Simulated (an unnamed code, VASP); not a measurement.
## LiNbO3 in VASP and in the unnamed code

```
CELL_PARAMETERS angstrom
5.18990 2.99639 9.34445
-5.18990 2.99639 9.34445
0.00000 -5.99278 9.34445
ATOMIC_POSITIONS crystal
Li 0.35923 0.35923 0.35923
Li 0.10923 0.10923 0.10923
Li 0.35923 0.35923 0.85923
Li 0.10923 0.10923 0.60923
Li 0.35923 0.85923 0.35923
Li 0.10923 0.60923 0.10923
Li 0.35923 0.85923 0.85923
Li 0.10923 0.60923 0.60923
Li 0.85923 0.35923 0.35923
Li 0.60923 0.10923 0.10923
Li 0.85923 0.35923 0.85923
Li 0.60923 0.10923 0.60923
Li 0.85923 0.85923 0.35923
Li 0.60923 0.60923 0.10923
Li 0.85923 0.85923 0.85923
Li 0.60923 0.60923 0.60923
Nb 0.49926 0.49926 0.49926
Nb 0.24926 0.24926 0.24926
Nb 0.49926 0.49926 0.99926
Nb 0.24926 0.24926 0.74926
Nb 0.49926 0.99926 0.49926
Nb 0.24926 0.74926 0.24926
Nb 0.49926 0.99926 0.99926
Nb 0.24926 0.74926 0.74926
Nb 0.99926 0.49926 0.49926
Nb 0.74926 0.24926 0.24926
Nb 0.99926 0.49926 0.99926
Nb 0.74926 0.24926 0.74926
Nb 0.99926 0.99926 0.49926
Nb 0.74926 0.74926 0.24926
Nb 0.99926 0.99926 0.99926
Nb 0.74926 0.74926 0.74926
O 0.13995 0.32076 0.44489
O 0.32076 0.44489 0.13995
O 0.44489 0.13995 0.32076
O 0.19489 0.07076 0.38995
O 0.38995 0.19489 0.07076
O 0.07076 0.38995 0.19489
O 0.13995 0.32076 0.94489
O 0.32076 0.44489 0.63995
O 0.44489 0.13995 0.82076
O 0.19489 0.07076 0.88995
O 0.38995 0.19489 0.57076
O 0.07076 0.38995 0.69489
O 0.13995 0.82076 0.44489
O 0.32076 0.94489 0.13995
O 0.44489 0.63995 0.32076
O 0.19489 0.57076 0.38995
O 0.38995 0.69489 0.07076
O 0.07076 0.88995 0.19489
O 0.13995 0.82076 0.94489
O 0.32076 0.94489 0.63995
O 0.44489 0.63995 0.82076
O 0.19489 0.57076 0.88995
O 0.38995 0.69489 0.57076
O 0.07076 0.88995 0.69489
O 0.63995 0.32076 0.44489
O 0.82076 0.44489 0.13995
O 0.94489 0.13995 0.32076
O 0.69489 0.07076 0.38995
O 0.88995 0.19489 0.07076
O 0.57076 0.38995 0.19489
O 0.63995 0.32076 0.94489
O 0.82076 0.44489 0.63995
O 0.94489 0.13995 0.82076
O 0.69489 0.07076 0.88995
O 0.88995 0.19489 0.57076
O 0.57076 0.38995 0.69489
O 0.63995 0.82076 0.44489
O 0.82076 0.94489 0.13995
O 0.94489 0.63995 0.32076
O 0.69489 0.57076 0.38995
O 0.88995 0.69489 0.07076
O 0.57076 0.88995 0.19489
O 0.63995 0.82076 0.94489
O 0.82076 0.94489 0.63995
O 0.94489 0.63995 0.82076
O 0.69489 0.57076 0.88995
O 0.88995 0.69489 0.57076
O 0.57076 0.88995 0.69489
```

Alike in both runs: functional PBE; k mesh 1 × 1 × 1; no spin polarisation.

The unnamed code relaxed the structure, and its values are those at the end. VASP's run is a single point on that final structure, the one shown.

|  | VASP | unnamed code |
| --- | --- | --- |
| version | VASP 6.6.1 | unnamed code |
| potentials or method | VASP PAW PBE potentials, release 64 (Li_sv, Nb_sv, O) | plane-wave PAW DFT |
| plane-wave cutoff (eV) | 520 | 420 |
| occupations | gaussian, width 0.01 eV | fixed |
| valence electrons in the cell | 544 | 544 |

|  | VASP | unnamed code | unnamed code less VASP |
| --- | --- | --- | --- |
| gap on the k mesh at the Fermi level (eV) | 3.67 | 3.68 | +0.013 |
| rms of the force components (eV/Å) | 0.009 | 0.007 | -0.0020 |

The k mesh is coarse, so the values compare programs but aren't converged. Noted on VASP's run: the cutoff is under 1.25 times that of the potentials, so the pressure is a little rough.

Time and hardware:

- unnamed code: 24 s of wall time on 8 threads of an Arm Neoverse V1, started by `dft run input.yaml --threads 8 --pin off --max-ram 18841MiB --backend cpu --events-out ev --progress --plain --runs-dir out`.

Each time is that of a single run on a host shared with other jobs, which can slow it. The unnamed code's time covers its whole relaxation, of 4 steps. The unnamed code was a development build. These times show the scale of the cost.
